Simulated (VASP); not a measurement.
Here is a VASP 6.6.1 calculation.

The input INCAR:

```
PREC = Accurate
ENCUT = 520
EDIFF = 1E-7
ISMEAR = 0
SIGMA = 0.1
LREAL = False
LASPH = True
NELM = 100
ALGO = Normal
ISIF = 2
LWAVE = False
LCHARG = False
GGA = PE
NBANDS = 16
```

Contents of KPOINTS:

```
regular mesh
0
Gamma
  6 6 6
```

File POSCAR:

```
HfH5
1.0
    3.6607613428      0.0000000000      0.0000000000
   -1.8303806714      3.1703123201      0.0000000000
    0.0000000000      0.0000000000      3.2767079689
Hf H
1 5
Direct
    0.0000000000      0.0000000000      0.5000000000
    0.6666666667      0.3333333333      0.5000000000
    0.3083090747      0.0000000000      0.0000000000
    0.6916909253      0.6916909253      0.0000000000
    0.0000000000      0.3083090747      0.0000000000
    0.3333333333      0.6666666667      0.5000000000
```

Potentials or basis: VASP PAW PBE potentials, release 64 (Hf_pv, H).

Command:

```bash
$ cat potpaw_PBE.64/Hf_pv/POTCAR potpaw_PBE.64/H/POTCAR > POTCAR
$ mpirun -np 1 vasp_std > vasp.out
```

(1) Predict the band gap on the k mesh.

(2) Predict the largest force.

(3) Predict the pressure.

Answers

(1) zero (an odd number of electrons rules out a gap without spin polarisation).

(2) 0.009 eV/Å.

(3) -0.7 GPa.

Caveat: spin-orbit coupling is left out, which moves the levels of the heavy elements; an odd number of electrons without spin polarisation forces a metal; a magnetic or distorted state may lie lower.

The PBE single point behind this (6 atoms in its input) took 8.6 s of wall time on one MPI rank of Intel Xeon 6975P-C (Granite Rapids). The host was shared with other jobs, which can slow a run.
